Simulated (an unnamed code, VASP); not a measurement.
**One calculation of Ga3Se, two programs**

```xyz
4
Lattice="4.4325 0.0000 0.0000 0.0000 4.4325 0.0000 0.0000 0.0000 4.4325" Properties=species:S:1:pos:R:3 pbc="T T T"
Se    0.0000    0.0000    0.0000
Ga    2.2162    2.2162    0.0000
Ga    2.2162    0.0000    2.2162
Ga    0.0000    2.2162    2.2162
```

Alike in both runs: task single point; functional PBE-based screened hybrid with a share of 0.35 of exact exchange and HFSCREEN = 0.2078699; k mesh 4 × 4 × 4; occupations fermi-dirac, width 0.05 eV; no spin polarisation.

```csv
,VASP,unnamed code
version,VASP 6.6.1,unnamed code
potentials or method,"VASP PAW PBE potentials, release 64 (Se, Ga_d)",unnamed-code PAW
plane-wave cutoff (eV),520,420
valence electrons in the cell,45,55
```

```tsv
	VASP	unnamed code	unnamed code less VASP
gap on the k mesh at the Fermi level (eV)	none	none	-
pressure (GPa)	-1.1	-1.1	-0.02
```

VASP's potentials were made for PBE, not for PBE-based screened hybrid. A gap of «none» marks a metal or a gap that the smearing closes. VASP's potentials hold 45 valence electrons a cell and the unnamed code's 55, so a difference there can come from the potentials and not from the codes.

Time and hardware:

|  | VASP | unnamed code |
| --- | --- | --- |
| wall time | not given | 76 s |
| run on | 4 cores (one MPI rank each) | 2 threads |
| processor | virtual AMD Turin | Intel Xeon at 2.5 GHz (Skylake/Cascade Lake) |
| launch command | `mpirun -np 4 vasp_std > vasp.out` | `dft run input.yaml --threads 2 --pin off --max-ram 5632MiB --backend cpu --events-out ev --progress --plain --runs-dir out` |

Each time is that of a single run on a host shared with other jobs, which can slow it. A run may also have computed things that aren't shown. The unnamed code was a development build.
